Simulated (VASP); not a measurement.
Input of a VASP 6.6.1 run:

INCAR

```
PREC = Accurate
ENCUT = 520
EDIFF = 1E-6
ISMEAR = 0
SIGMA = 0.05
LREAL = F
LASPH = T
NELM = 100
ALGO = Normal
ISIF = 2
LWAVE = F
LCHARG = F
GGA = PE
NBANDS = 28
```

KPOINTS

```
regular mesh
0
Gamma
  6 6 8
```

The input POSCAR:

```
PbSe
1.0
    5.3494553078      0.0000000000      0.0000000000
    0.0000000000      5.3494553078      0.0000000000
    0.0000000000      0.0000000000      4.2212686564
Pb Se
2 2
Direct
    0.5000000000      0.0000000000      0.3371972686
    0.0000000000      0.5000000000      0.6817543799
    0.0000000000      0.0000000000      0.0000000000
    0.5000000000      0.5000000000      0.0000000000
```

Potentials or basis: VASP PAW PBE potentials, release 64 (Pb_d, Se).

Launch:

```console
$ cat potpaw_PBE.64/Pb_d/POTCAR potpaw_PBE.64/Se/POTCAR > POTCAR
$ mpirun -np 1 vasp_std > vasp.out
```

Task: What does it give for the band gap on the k mesh?

Result: 0.37 eV (least direct gap 0.79 eV).

Task: Predict the largest force.

Result: 0.191 eV/Å.

Task: What does it give for the pressure?

Result: -0.4 GPa.

Forces on the atoms (eV/Å):
```
Pb   0.000  0.000 -0.191
Pb   0.000  0.000  0.009
Se   0.000  0.000  0.091
Se   0.000  0.000  0.091
```

Caveat: the cell differs from its parent crystal (atom 1 (Pb) moved 0.08 Å along z); spin-orbit coupling is left out, which moves the levels of the heavy elements. A k mesh can miss the band edges.

Cost: a run of the PBE single point behind this (4 atoms in its input) took 44 s of wall time on one MPI rank of Intel Xeon 6975P-C (Granite Rapids). The host was shared with other jobs.
